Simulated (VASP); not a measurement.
# TiSi16 (a cell with a defect) in VASP: single point with PBE+D3(BJ)

Aim: the single point of TiSi16 (a cell with a defect) with PBE+D3(BJ).

Program: VASP 6.6.1. These are calculated values, not measurements. Logs are shortened: lines on timing, memory, paths and dates and some standing lists are left out, and cuts for length are marked.

### Step 1. The cell of the first run

The cell holds a defect, 17 atoms: a = 7.679 Å, b = 7.679 Å, c = 7.679 Å, α = 60.00°, β = 60.00°, γ = 60.00°.

### Step 2. Single point, PBE+D3(BJ)

File INCAR:

```
ALGO     = Normal         # electronic algorithm
EDIFF    = 1E-6           # SCF threshold, eV
ENCUT    = 400            # plane-wave cutoff, eV
GGA      = PE             # functional
GGA_COMPAT= False        
ISIF     = 2              # what is computed and relaxed
ISMEAR   = -1             # smearing method
IVDW     = 12             # dispersion correction
LASPH    = True           # aspherical terms in the spheres
LCHARG   = True           # write CHGCAR
LELF     = True           # ELF
LREAL    = False          # projectors in reciprocal space
LVHAR    = True         
LWAVE    = False          # write WAVECAR
NBANDS   = 52             # bands
NELECT   = 64.0         
NELM     = 120            # most SCF steps
PREC     = Accurate       # precision mode
SIGMA    = 0.02           # smearing width, eV
```

File KPOINTS:

```
k-points
0
Gamma
  2 2 2
```

File POSCAR:

```
TiSi16
1.0
    0.0000000000      5.4300000000      5.4300000000
    5.4300000000      0.0000000000      5.4300000000
    5.4300000000      5.4300000000      0.0000000000
Si Ti
16 1
Direct
    0.0096862799      0.0016872007      0.0006954880
    0.1348469613      0.1248594843      0.1233491713
    0.0092876611      0.0014047882      0.4944631676
    0.1305040516      0.1295049724      0.6229491713
    0.0095188766      0.4959395028      0.0002989871
    0.1301988950      0.6240416206      0.1292471455
    0.0049549724      0.5006170350      0.5002479742
    0.1304942910      0.6237230203      0.6225913444
    0.4986688766      0.0035397790      0.0029062615
    0.6335285451      0.1128727440      0.1124324125
    0.5069119705     -0.0243747698      0.5120808471
    0.6330188766      0.1123868324      0.6488273481
    0.5064560773      0.5127109576     -0.0240242173
    0.6331313996      0.6494538674      0.1120063536
    0.5066246777      0.5125162063      0.5117679558
    0.6411532228      0.6214915285      0.6221666667
    0.5698890424      0.3125660221      0.3124441068
```

Potentials or basis: VASP PAW PBE potentials, release 64 (Si, Ti_sv).

Started as:

```
> cat potpaw_PBE.64/Si/POTCAR potpaw_PBE.64/Ti_sv/POTCAR > POTCAR
> mpirun -np 1 vasp_std > vasp.out
```

OUTCAR:

```text
EDIFF = 1E-6
   ENCUT = 400
   GGA = PE
   ISIF = 2
   ISMEAR = -1
   IVDW = 12
   LASPH = True
   LREAL = False
   NELECT = 64.0
   NELM = 120
   PREC = Accurate
 IVDW          = 12

 ion  position               nearest neighbor table
   1  0.010  0.002  0.001-   2 2.33  10 2.37   6 2.37   4 2.37
   2  0.135  0.125  0.123-   9 2.28   1 2.33   5 2.33   3 2.33
   3  0.009  0.001  0.494-   2 2.33  12 2.37   8 2.37   4 2.37
   4  0.131  0.130  0.623-   7 2.33  11 2.37   1 2.37   3 2.37
   5  0.010  0.496  0.000-   2 2.33  14 2.37   8 2.37   6 2.37
   6  0.130  0.624  0.129-   7 2.33  13 2.37   1 2.37   5 2.37
   7  0.005  0.501  0.500-  16 2.28   8 2.33   6 2.33   4 2.33
   8  0.130  0.624  0.623-   7 2.33  15 2.37   3 2.37   5 2.37
   9  0.499  0.004  0.003-  10 2.22  12 2.22  14 2.22   2 2.28
  10  0.634  0.113  0.112-   9 2.22   1 2.37  17 2.41  11 2.51  13 2.51
  11  0.507  0.976  0.512-  16 2.22   4 2.37  17 2.41  12 2.51  10 2.51
  12  0.633  0.112  0.649-   9 2.22   3 2.37  17 2.41  11 2.51  15 2.51
  13  0.506  0.513  0.976-  16 2.22   6 2.37  17 2.41  14 2.50  10 2.51
  14  0.633  0.649  0.112-   9 2.22   5 2.37  17 2.41  13 2.50  15 2.51
  15  0.507  0.513  0.512-  16 2.22   8 2.37  17 2.41  14 2.51  12 2.51
  16  0.641  0.621  0.622-  13 2.22  15 2.22  11 2.22   7 2.28
  17  0.570  0.313  0.312-  15 2.41  10 2.41  12 2.41  13 2.41  11 2.41  14 2.41

  LATTYP: Found a face centered cubic cell.
 ALAT       =    10.8600000000

  Lattice vectors:

 A1 = (   0.0000000000,   5.4300000000,   5.4300000000)
 A2 = (   5.4300000000,   0.0000000000,   5.4300000000)
 A3 = (   5.4300000000,   5.4300000000,   0.0000000000)

Analysis of symmetry for initial positions (statically):
=====================================================================
 Subroutine PRICEL returns:
 Original cell was already a primitive cell.

 Routine SETGRP: Setting up the symmetry group for a
 face centered cubic supercell.

 Subroutine GETGRP returns: Found  1 space group operations
 (whereof  1 operations were pure point group operations)
 out of a pool of 48 trial point group operations.

The static configuration has the point symmetry C_1 .

Analysis of symmetry for dynamics (positions and initial velocities):
=====================================================================
 Subroutine PRICEL returns:
 Original cell was already a primitive cell.

[... 122 lines left out ...]
   EDIFFG = 0.1E-04   stopping-criterion for IOM
   NSW    =      0    number of steps for IOM
   IBRION =     -1    ionic relax: 0-MD 1-quasi-New 2-CG
   NFREE  =      0    steps in history (QN), initial steepest desc. (CG)
   ISIF   =      2    stress and relaxation
   ISYM   =      2    0-nonsym 1-usesym 2-fastsym
   POTIM  = 0.5000    time-step for ionic-motion
   TEBEG  =    0.0;   TEEND  =   0.0 temperature during run
   PSTRESS=    0.0 pullay stress
   NELECT =      64.0000    total number of electrons
   NUPDOWN=      -1.0000    fix difference up-down
   EMIN   =  10.00;   EMAX   =-10.00  energy-range for DOS
   EFERMI =   0.00;   METHOD = LEGACY
   ISMEAR =    -1;   SIGMA  =   0.02  broadening in eV -4-tet -1-fermi 0-gaus
   EFERMI_NEDOS =   21; number of points for ismear=-14 and -15
   IALGO  =     38    algorithm
   IMIX   =      4    mixing-type and parameters
     AMIX     =   0.40;   BMIX     =  1.00
     AMIX_MAG =   1.60;   BMIX_MAG =  1.00
  volume/ion in A,a.u.               =      18.84       127.11
  Fermi-wavevector in a.u.,A,eV,Ry     =   0.957176  1.808800 12.465458  0.916185
  Thomas-Fermi vector in A             =   2.086170
   LORBIT       =      0    0 simple, 1 ext, 2 COOP (PROOUT), +10 PAW based schemes
   GGA     = PE    functional components
   LHFCALC =     F    Hartree Fock is set to
   AEXX    =    0.0000 exact exchange contribution
   IVDW    =    12    specifies the selected vdW correction
   LEPSILON=     F    determine dielectric tensor
   LRPA    =     F    only Hartree local field effects (RPA)
 non-spin polarized calculation
  energy-cutoff  :      400.00
  volume of cell :      320.21
 maximum number of plane-waves:      5817
   NGX = 25   NGY = 25   NGZ = 25

 number of electron      63.9999999 magnetization

 Free energy of the ion-electron system (eV)
  ---------------------------------------------------
  ext. energy  EPLUGINS =         0.00000000
  ---------------------------------------------------
  free energy    TOTEN  =      -159.27051025 eV

  energy without entropy =     -159.24896811  energy(sigma->0) =     -159.25973918

 E-fermi :   4.7697     XC(G=0):  -9.0657

 val. band max:        4.7622315658   @ k =   0.5000   0.5000   0.0000
 cond. band min:       4.7738675091   @ k =   0.0000   0.5000   0.5000
 fundamental gap:      0.0116359433
 Fermi energy:         4.7696788557

 k-point     1 :       0.0000    0.0000    0.0000
  band No.  band energies     occupation
      1     -51.9574      2.00000
      2     -28.4325      2.00000
      3     -28.1712      2.00000
      4     -28.1704      2.00000
      5      -5.4598      2.00000
      6      -3.4194      2.00000
[... 365 lines left out ...]
     43       8.3348      0.00000
     44       9.0158      0.00000
 [bands above 44 left out]

------------------------ aborting loop because EDIFF is reached ----------------------------------------

 Edisp (eV)   -5.84391

 E8    (eV) :    -2.4454

  FORCE on cell =-STRESS in cart. coord.  units (eV):
  Direction    XX          YY          ZZ          XY          YZ          ZX
  --------------------------------------------------------------------------------------
  -------------------------------------------------------------------------------------
  Total    -108.77999  -108.79446  -108.82669     5.43230    -5.19274     5.30293
  in kB    -544.28971  -544.36210  -544.52334    27.18097   -25.98233    26.53363
  external pressure =     -544.39 kB  Pullay stress =        0.00 kB

 VOLUME and BASIS-vectors are now :
 -----------------------------------------------------------------------------
  energy-cutoff  :      400.00
  volume of cell :      320.21
      direct lattice vectors                 reciprocal lattice vectors
     0.000000000  5.430000000  5.430000000    -0.092081031  0.092081031  0.092081031
     5.430000000  0.000000000  5.430000000     0.092081031 -0.092081031  0.092081031
     5.430000000  5.430000000  0.000000000     0.092081031  0.092081031 -0.092081031

 POSITION                                       TOTAL-FORCE (eV/Angst)
 -----------------------------------------------------------------------------------
      0.01294      0.05637      0.06176         0.018661      0.044495      0.044456
      1.34777      1.40201      1.41021         0.174771     -0.177094     -0.178231
      2.69256      2.73537      0.05806        -0.042431     -0.021332      0.039860
      4.08583      4.09125      1.41185         0.039496     -0.040915      0.018299
      2.69458      0.05331      2.74464        -0.041302      0.040736     -0.016047
      4.09036      1.40879      4.09553         0.044355      0.018033     -0.042367
[... 9 lines left out ...]
      6.75306      6.85983      6.85616        -0.250087      0.241782      0.251585
      3.39380      4.79107      4.79173        -0.011141     -0.015170      0.001595
 -----------------------------------------------------------------------------------
    total drift:                               -0.000063     -0.000106     -0.000046

  FREE ENERGIE OF THE ION-ELECTRON SYSTEM (eV)
  ---------------------------------------------------
  free  energy   TOTEN  =      -165.1144248320 eV

  energy  without entropy=     -165.0928826873  energy(sigma->0) =     -165.10365376
```

OSZICAR:

```text
N       E                     dE             d eps       ncg     rms          rms(c)
DAV:   1     0.133061213799E+03    0.13306E+03   -0.21276E+04   880   0.846E+02
DAV:   2    -0.133932048485E+03   -0.26699E+03   -0.24839E+03   976   0.185E+02
DAV:   3    -0.156945247526E+03   -0.23013E+02   -0.22505E+02  1224   0.498E+01
DAV:   4    -0.158739429680E+03   -0.17942E+01   -0.17838E+01  1216   0.114E+01
DAV:   5    -0.158805264838E+03   -0.65835E-01   -0.65824E-01  1144   0.178E+00    0.186E+01
DAV:   6    -0.160802776996E+03   -0.19975E+01   -0.21361E+01  1160   0.242E+01    0.145E+01
DAV:   7    -0.160120501366E+03    0.68228E+00   -0.25787E+01  1164   0.245E+01    0.813E+00
DAV:   8    -0.159491409244E+03    0.62909E+00   -0.17887E+00  1040   0.578E+00    0.405E+00
DAV:   9    -0.159277485770E+03    0.21392E+00   -0.92253E-01  1176   0.447E+00    0.132E+00
DAV:  10    -0.159268946735E+03    0.85390E-02   -0.10011E-01   996   0.149E+00    0.595E-01
DAV:  11    -0.159270236376E+03   -0.12896E-02   -0.10699E-02  1140   0.386E-01    0.299E-01
DAV:  12    -0.159270413568E+03   -0.17719E-03   -0.11670E-03   996   0.138E-01    0.121E-01
DAV:  13    -0.159270515680E+03   -0.10211E-03   -0.26011E-04  1016   0.614E-02    0.377E-02
DAV:  14    -0.159270510356E+03    0.53249E-05   -0.33903E-05  1068   0.246E-02    0.153E-02
DAV:  15    -0.159270510250E+03    0.10586E-06   -0.58889E-06  1064   0.107E-02
   1 F= -.16511442E+03 E0= -.16510365E+03  d E =-.215421E-01
```

stdout:

```text
POSCAR found type information on POSCAR SiTi
 POSCAR found :  2 types and      17 ions
 scaLAPACK will be used
 -----------------------------------------------------------------------------
|                                                                             |
|                                                                             |
|     You have a (more or less) 'large supercell' and for larger cells it     |
|     might be more efficient to use real-space projection operators.         |
|     Therefore, try LREAL= Auto in the INCAR file.                           |
|     Mind: For very accurate calculation, you might also keep the            |
|     reciprocal projection scheme (i.e. LREAL=.FALSE.).                      |
|                                                                             |
 -----------------------------------------------------------------------------

 LDA part: xc-table for (Slater+PW92), standard interpolation
 POSCAR, INCAR and KPOINTS ok, starting setup
 FFT: planning ... GRIDC
 FFT: planning ... GRID_SOFT
 FFT: planning ... GRID
 WAVECAR not read
 entering main loop
 the old and the new charge density differ
 old charge density:    76.00000 new   64.00000
    0.186E+01
```

Run time: 2.5 min. Hardware: 1 thread of Intel Xeon (Emerald Rapids), shared host; peak memory 0.38 GiB.

Results:

```yaml
Free_energy: -165.1144 eV
Largest_force: 0.429 eV/Å
Dispersion_energy_per_atom: -0.344 eV
```

Forces in eV/Å, atoms in the order of the input:
```
Si   0.019  0.044  0.044
Si   0.175 -0.177 -0.178
Si  -0.042 -0.021  0.040
Si   0.039 -0.041  0.018
Si  -0.041  0.041 -0.016
Si   0.044  0.018 -0.042
Si  -0.175  0.177  0.178
Si  -0.022 -0.043 -0.042
Si   0.241 -0.252 -0.250
Si  -0.266 -0.095 -0.085
Si  -0.093  0.087 -0.246
Si   0.107  0.267 -0.093
Si  -0.092 -0.253  0.080
Si   0.091 -0.084  0.242
Si   0.278  0.107  0.097
Si  -0.250  0.242  0.252
Ti  -0.011 -0.015  0.002
```

Levels at points of the mesh, in eV from the Fermi level:
```
           k point  band 28  band 29  band 30  band 31  band 32  band 33  band 34  band 35  band 36  band 37
(0.00, 0.00, 0.00)     0.21     0.22     0.22     0.67     0.67     0.69     0.97     0.97     1.08     1.30
(0.50, 0.00, 0.00)    -0.79    -0.69    -0.68    -0.48    -0.48    -0.34    -0.16     0.91     0.92     1.70
(0.00, 0.50, 0.00)    -0.94    -0.81    -0.58    -0.54    -0.37     0.44     0.46     0.90     0.91     0.95
(0.00, 0.00, 0.50)    -0.94    -0.81    -0.57    -0.54    -0.37     0.44     0.46     0.89     0.91     0.95
(0.50, 0.50, 0.50)    -0.94    -0.81    -0.57    -0.54    -0.37     0.44     0.46     0.89     0.91     0.96
(0.50, 0.50, 0.00)    -1.81    -1.13    -0.62    -0.34    -0.08    -0.01     0.01     0.35     0.59     1.42
(0.00, 0.50, 0.50)    -1.81    -1.12    -0.62    -0.34    -0.08    -0.01     0.00     0.35     0.59     1.42
(0.50, 0.00, 0.50)    -1.81    -1.12    -0.62    -0.34    -0.08    -0.01     0.01     0.35     0.59     1.42
```

Caveat: the k points lie up to 0.50 Å⁻¹ apart, too coarse for converged energies and pressures of a metal; the cell carries a net charge on a neutralising background, which shifts energy and pressure; the cell is charged against a uniform background, so pressure and absolute levels hang on convention.
